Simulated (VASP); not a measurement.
Here is a VASP 6.6.1 calculation.

File INCAR:

```
ALGO = Normal
EDIFF = 1E-6
ENCUT = 600
GGA = PS
GGA_COMPAT = F
ISIF = 2
ISMEAR = 0
ISPIN = 2
IVDW = 13
LASPH = T
LCHARG = F
LMAXMIX = 4
LORBIT = 11
LREAL = F
LWAVE = F
MAGMOM = 0.81
NBANDS = 15
NELM = 200
PREC = Accurate
SIGMA = 0.1
```

Contents of KPOINTS:

```
k-points
0
Gamma
  20 20 20
```

POSCAR

```
Ni
1.0
    0.0000000000      1.7223975182      1.7223975182
    1.7223975182      0.0000000000      1.7223975182
    1.7223975182      1.7223975182      0.0000000000
Ni
1
Direct
    0.0000000000      0.0000000000      0.0000000000
```

Potentials or basis: VASP PAW PBE potentials, release 64 (Ni).

The run is started by

```sh
$ cat potpaw_PBE.64/Ni/POTCAR > POTCAR
$ mpirun -np 1 vasp_std > vasp.out
```

Question: Estimate the net moment.

Answer: 0.62 μB per cell.

Question: Predict the site moments.

Answer: Ni +0.62 μB.

Question: Predict the pressure.

Answer: -0.3 GPa.

Question: Estimate the dispersion energy per atom.

Answer: -0.277 eV.

Caveat: the PAW data sets were made with another functional, which shifts forces and pressure a little.

The PBEsol+D4 single point behind this took 90 s on one MPI rank of Intel Xeon (Emerald Rapids). The host was shared with other jobs.
